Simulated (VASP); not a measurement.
# BP (l.a) in VASP: single point with LDA

Aim: the single point of BP (l.a) with LDA.

All numbers are computed with VASP 6.6.1; they aren't measurements. Logs are shortened: lines on timing, memory, paths and dates and some standing lists are left out, and cuts for length are marked.

**1. The cell of the first run**

The cell holds a slab with vacuum, 2 atoms: a = 3.199 Å, b = 3.199 Å, c = 22.580 Å, α = 90.00°, β = 90.00°, γ = 120.00°.

**2. Single point, LDA**

File INCAR:

```
PREC = Accurate
ENCUT = 420
EDIFF = 1E-6
ISMEAR = 0
SIGMA = 0.04
LREAL = False
LASPH = True
NELM = 120
ALGO = Normal
ISIF = 2
LWAVE = False
LCHARG = True
LDIPOL = True
IDIPOL = 3
DIPOL = 0.5 0.5 0.330
LELF = True
LVHAR = True
LVACPOTAV = True
NBANDS = 11
GGA_COMPAT = False
NELMDL = -8
```

File KPOINTS:

```
Automatic mesh
0
Gamma
  12 12 1
```

File POSCAR:

```
BP
1.0
    3.1990760205      0.0000000000      0.0000000000
   -1.5995380103      2.7704811023      0.0000000000
    0.0000000000      0.0000000000     22.5800000000
B P
1 1
Direct
    0.3333333333      0.6666666667      0.3300910764
    0.6666666667      0.3333333333      0.3304228487
```

Potentials or basis: VASP PAW LDA potentials, release 64 (B, P).

Launch:

```console
> cat potpaw_LDA.64/B/POTCAR potpaw_LDA.64/P/POTCAR > POTCAR
> mpirun -np 1 vasp_std > vasp.out
```

OUTCAR:

```text
PREC = Accurate
   ENCUT = 420
   EDIFF = 1E-6
   ISMEAR = 0
   LREAL = False
   LASPH = True
   NELM = 120
   ISIF = 2
   NELMDL = -8

 ion  position               nearest neighbor table
   1  0.333  0.667  0.330-   2 1.85   2 1.85   2 1.85
   2  0.667  0.333  0.330-   1 1.85   1 1.85   1 1.85

  LATTYP: Found a hexagonal cell.
 ALAT       =     3.1990760205
 C/A-ratio  =     7.0582880355

  Lattice vectors:

 A1 = (   3.1990760205,   0.0000000000,   0.0000000000)
 A2 = (  -1.5995380103,   2.7704811023,   0.0000000000)
 A3 = (   0.0000000000,   0.0000000000,  22.5800000000)

Analysis of symmetry for initial positions (statically):
=====================================================================
 Subroutine PRICEL returns:
 Original cell was already a primitive cell.

 Routine SETGRP: Setting up the symmetry group for a
 hexagonal supercell.

 Subroutine GETGRP returns: Found  6 space group operations
 (whereof  6 operations were pure point group operations)
 out of a pool of 24 trial point group operations.

The static configuration has the point symmetry C_3v.

Analysis of symmetry for dynamics (positions and initial velocities):
=====================================================================
 Subroutine PRICEL returns:
 Original cell was already a primitive cell.

 Routine SETGRP: Setting up the symmetry group for a
 hexagonal supercell.

 Subroutine GETGRP returns: Found  6 space group operations
 (whereof  6 operations were pure point group operations)
 out of a pool of 24 trial point group operations.

The dynamic configuration has the point symmetry C_3v.

 Subroutine INISYM returns: Found  6 space group operations
 (whereof  6 operations are pure point group operations),
 and found     1 'primitive' translations

----------------------------------------------------------------------------------------

                                     Primitive cell

  volume of cell :     200.1261

  direct lattice vectors                    reciprocal lattice vectors
     3.199076021  0.000000000  0.000000000     0.312590258  0.180474070  0.000000000
    -1.599538010  2.770481102  0.000000000     0.000000000  0.360948140  0.000000000
     0.000000000  0.000000000 22.580000000     0.000000000  0.000000000  0.044286980

  length of vectors
     3.199076021  3.199076020 22.580000000     0.360948140  0.360948140  0.044286980

  position of ions in fractional coordinates (direct lattice)
     0.333333333  0.666666667  0.330091076
     0.666666667  0.333333333  0.330422849

  ion indices of the primitive-cell ions
   primitive index   ion index
                 1           1
                 2           2

----------------------------------------------------------------------------------------

 KPOINTS: Automatic mesh

Automatic generation of k-mesh.
 Grid dimensions read from file:
 generate k-points for:   12   12    1

 Generating k-lattice:

  Cartesian coordinates                     Fractional coordinates (reciprocal lattice)
     0.026049188  0.015039506  0.000000000     0.083333333 -0.000000000  0.000000000
     0.000000000  0.030079012  0.000000000     0.000000000  0.083333333  0.000000000
     0.000000000  0.000000000  0.044286980     0.000000000  0.000000000  1.000000000

  Length of vectors
     0.030079012  0.030079012  0.044286980

  Shift w.r.t. Gamma in fractional coordinates (k-lattice)
     0.000000000  0.000000000  0.000000000

 Subroutine IBZKPT returns following result:
 ===========================================

 Found     19 irreducible k-points:

 Following reciprocal coordinates:
            Coordinates               Weight
  0.000000  0.000000  0.000000      1.000000
  0.083333 -0.000000  0.000000      6.000000
  0.166667  0.000000  0.000000      6.000000
  0.250000 -0.000000  0.000000      6.000000
  0.333333  0.000000  0.000000      6.000000
  0.416667 -0.000000  0.000000      6.000000
[... 11 lines left out ...]
  0.333333  0.250000  0.000000     12.000000
  0.333333  0.333333  0.000000      2.000000
   k-points           NKPTS =     19   k-points in BZ     NKDIM =     19   number of bands    NBANDS=     11
   number of dos      NEDOS =    301   number of ions     NIONS =      2
   total plane-waves  NPLWV =  92160
   dimension x,y,z NGX =    24 NGY =   24 NGZ =  160
   dimension x,y,z NGXF=    48 NGYF=   48 NGZF=  320
   ions per type =               1   1
   NGX,Y,Z   is equivalent  to a cutoff of  12.47, 12.47, 11.78 a.u.
   NGXF,Y,Z  is equivalent  to a cutoff of  24.94, 24.94, 23.56 a.u.
 SYSTEM =  unknown system
   PREC   = accura    normal or accurate (medium, high low for compatibility)
   ISTART =      0    job   : 0-new  1-cont  2-samecut
   ICHARG =      2    charge: 1-file 2-atom 10-const
   ISPIN  =      1    spin polarized calculation?
   LNONCOLLINEAR =      F non collinear calculations
   LSORBIT =      F    spin-orbit coupling
   LASPH  =      T    aspherical Exc in radial PAW
   ENCUT  =  420.0 eV  30.87 Ry    5.56 a.u.   5.35  5.35 37.73*2*pi/ulx,y,z
   NELM   =    120;   NELMIN=  2; NELMDL= -8     # of ELM steps
   EDIFF  = 0.1E-05   stopping-criterion for ELM
   LREAL  =      F    real-space projection
   EDIFFG = 0.1E-04   stopping-criterion for IOM
   NSW    =      0    number of steps for IOM
   IBRION =     -1    ionic relax: 0-MD 1-quasi-New 2-CG
   NFREE  =      0    steps in history (QN), initial steepest desc. (CG)
   ISIF   =      2    stress and relaxation
   ISYM   =      2    0-nonsym 1-usesym 2-fastsym
   POTIM  = 0.5000    time-step for ionic-motion
   TEBEG  =    0.0;   TEEND  =   0.0 temperature during run
   PSTRESS=    0.0 pullay stress
   NELECT =       8.0000    total number of electrons
   NUPDOWN=      -1.0000    fix difference up-down
   EMIN   =  10.00;   EMAX   =-10.00  energy-range for DOS
   EFERMI =   0.00;   METHOD = LEGACY
   ISMEAR =     0;   SIGMA  =   0.04  broadening in eV -4-tet -1-fermi 0-gaus
   EFERMI_NEDOS =   21; number of points for ismear=-14 and -15
   IALGO  =     38    algorithm
   IMIX   =      4    mixing-type and parameters
     AMIX     =   0.40;   BMIX     =  1.00
     AMIX_MAG =   1.60;   BMIX_MAG =  1.00
  volume/ion in A,a.u.               =     100.06       675.26
  Fermi-wavevector in a.u.,A,eV,Ry     =   0.559762  1.057797  4.263165  0.313334
  Thomas-Fermi vector in A             =   1.595349
   LORBIT       =      0    0 simple, 1 ext, 2 COOP (PROOUT), +10 PAW based schemes
   GGA     = CA    functional components
   LHFCALC =     F    Hartree Fock is set to
   AEXX    =    0.0000 exact exchange contribution
   IVDW    =     0    specifies the selected vdW correction
   LEPSILON=     F    determine dielectric tensor
   LRPA    =     F    only Hartree local field effects (RPA)
 non-spin polarized calculation
 Gauss-broadening in eV      SIGMA  =   0.04
  energy-cutoff  :      420.00
  volume of cell :      200.13
 maximum number of plane-waves:      3943
 NGX is ok and might be reduce to    24
   NGX = 11   NGY = 11   NGZ = 75

 dipolmoment           0.000000      0.000000      0.000042 electrons x Angstroem

 number of electron       8.0000001 magnetization

 dipolmoment           0.000000      0.000000     -0.000214 electrons x Angstroem

 Free energy of the ion-electron system (eV)
  ---------------------------------------------------
  ext. energy  EPLUGINS =         0.00000000
  ---------------------------------------------------
  free energy    TOTEN  =       -13.34772194 eV

  energy without entropy =      -13.34772194  energy(sigma->0) =      -13.34772194

 E-fermi :  -3.6576     XC(G=0):  -1.9512

 val. band max:       -3.8516227700   @ k =   0.3333   0.3333   0.0000
 cond. band min:      -3.0159844722   @ k =   0.3333   0.3333   0.0000
 fundamental gap:      0.8356382978
 Fermi energy:        -3.6576131091

 k-point     1 :       0.0000    0.0000    0.0000
  band No.  band energies     occupation
      1     -17.5292      2.00000
      2      -8.0837      2.00000
      3      -5.5101      2.00000
      4      -5.5101      2.00000
      5      -0.1094      0.00000
      6       0.8002      0.00000
      7       0.8002      0.00000
      8       1.2199      0.00000
      9       1.5172      0.00000
     10       1.9508      0.00000
     11       2.2228      0.00000

 k-point     2 :       0.0833   -0.0000    0.0000
  band No.  band energies     occupation
      1     -17.4232      2.00000
      2      -7.9677      2.00000
      3      -6.0370      2.00000
      4      -5.7164      2.00000
      5       0.0091      0.00000
      6       0.6115      0.00000
      7       1.2336      0.00000
      8       1.3523      0.00000
      9       1.6588      0.00000
     10       2.3562      0.00000
     11       2.3956      0.00000

 k-point     3 :       0.1667    0.0000    0.0000
  band No.  band energies     occupation
      1     -17.1081      2.00000
      2      -7.6225      2.00000
      3      -7.2871      2.00000
      4      -6.1924      2.00000
      5       0.1010      0.00000
      6       0.4838      0.00000
      7       1.7455      0.00000
      8       2.0683      0.00000
      9       2.3855      0.00000
     10       2.7347      0.00000
     11       2.9462      0.00000

 k-point     4 :       0.2500   -0.0000    0.0000
  band No.  band energies     occupation
      1     -16.5946      2.00000
      2      -8.7920      2.00000
      3      -7.0580      2.00000
      4      -6.7127      2.00000
      5      -0.3135      0.00000
      6       1.0810      0.00000
      7       1.2581      0.00000
      8       2.4229      0.00000
      9       2.7473      0.00000
     10       3.4296      0.00000
     11       3.6804      0.00000

 k-point     5 :       0.3333    0.0000    0.0000
  band No.  band energies     occupation
      1     -15.9119      2.00000
      2     -10.2809      2.00000
      3      -7.1418      2.00000
      4      -6.3014      2.00000
      5      -0.6849      0.00000
      6      -0.3518      0.00000
      7       1.9635      0.00000
      8       3.3325      0.00000
      9       3.6961      0.00000
     10       4.3555      0.00000
     11       4.6037      0.00000
[... 141 lines left out ...]
 k-point    16 :       0.4167    0.1667    0.0000
  band No.  band energies     occupation
      1     -14.4815      2.00000
      2     -11.9377      2.00000
      3      -8.8845      2.00000
      4      -4.5912      2.00000
      5      -2.5206      0.00000
      6       0.9811      0.00000
      7       3.5662      0.00000
      8       4.1539      0.00000
      9       5.2480      0.00000
     10       6.4066      0.00000
     11       6.7555      0.00000

 k-point    17 :       0.2500    0.2500    0.0000
  band No.  band energies     occupation
      1     -14.9400      2.00000
      2     -10.9840      2.00000
      3      -9.2853      2.00000
      4      -5.1753      2.00000
      5      -1.6288      0.00000
      6       2.2691      0.00000
      7       3.2075      0.00000
      8       3.2375      0.00000
      9       4.0642      0.00000
     10       5.0463      0.00000
     11       5.1955      0.00000

 k-point    18 :       0.3333    0.2500    0.0000
  band No.  band energies     occupation
      1     -14.3420      2.00000
      2     -11.6254      2.00000
      3      -9.7532      2.00000
      4      -4.3685      2.00000
      5      -2.5443      0.00000
      6       2.5983      0.00000
      7       2.7340      0.00000
      8       4.1239      0.00000
      9       5.2489      0.00000
     10       6.2983      0.00000
     11       6.5382      0.00000

 k-point    19 :       0.3333    0.3333    0.0000
  band No.  band energies     occupation
      1     -14.0881      2.00000
      2     -11.6714      2.00000
      3     -10.2051      2.00000
      4      -3.8516      2.00000
      5      -3.0160      0.00000
      6       2.3657      0.00000
      7       3.4332      0.00000
      8       4.4935      0.00000
      9       5.7685      0.00000
     10       6.8628      0.00000
     11       6.9591      0.00000

------------------------ aborting loop because EDIFF is reached ----------------------------------------

  FORCE on cell =-STRESS in cart. coord.  units (eV):
  Direction    XX          YY          ZZ          XY          YZ          ZX
  --------------------------------------------------------------------------------------
  -------------------------------------------------------------------------------------
  Total       -0.6895289     -0.6895289     -0.0045698      0.0000000      0.0000000      0.0000000
  in kB       -5.5202582     -5.5202582     -0.0365855      0.0000000      0.0000000      0.0000000
  external PRESSURE =      -3.6923673 kB  Pullay stress =       0.0000000 kB

 VOLUME and BASIS-vectors are now :
 -----------------------------------------------------------------------------
  energy-cutoff  :      420.00
  volume of cell :      200.13
      direct lattice vectors                 reciprocal lattice vectors
     3.199076021  0.000000000  0.000000000     0.312590258  0.180474070  0.000000000
    -1.599538010  2.770481102  0.000000000     0.000000000  0.360948140  0.000000000
     0.000000000  0.000000000 22.580000000     0.000000000  0.000000000  0.044286980

 POSITION                                       TOTAL-FORCE (eV/Angst)
 -----------------------------------------------------------------------------------
     -0.00000      1.84699      7.45346         0.000000     -0.000000      0.023145
      1.59954      0.92349      7.46095         0.000000      0.000000     -0.023145
 -----------------------------------------------------------------------------------
    total drift:                               -0.000000      0.000000      0.000074

  FREE ENERGIE OF THE ION-ELECTRON SYSTEM (eV)
  ---------------------------------------------------
  free  energy   TOTEN  =       -13.3477219407 eV

  energy  without entropy=      -13.3477219407  energy(sigma->0) =      -13.34772194

 vacuum level on the upper side and lower side of the slab         1.457         1.461
```

Wall time 28 s (1 thread of Intel Xeon 6975P-C (Granite Rapids), shared host); peak memory 0.23 GiB.

What came out:

| Item | Value |
| --- | --- |
| Free energy | -13.3477 eV |
| Largest force | 0.023 eV/Å |
| Band gap on the k mesh | 0.84 eV, direct |

Forces in eV/Å, atoms in the order of the input:
```
B    0.000  0.000  0.023
P    0.000  0.000 -0.023
```
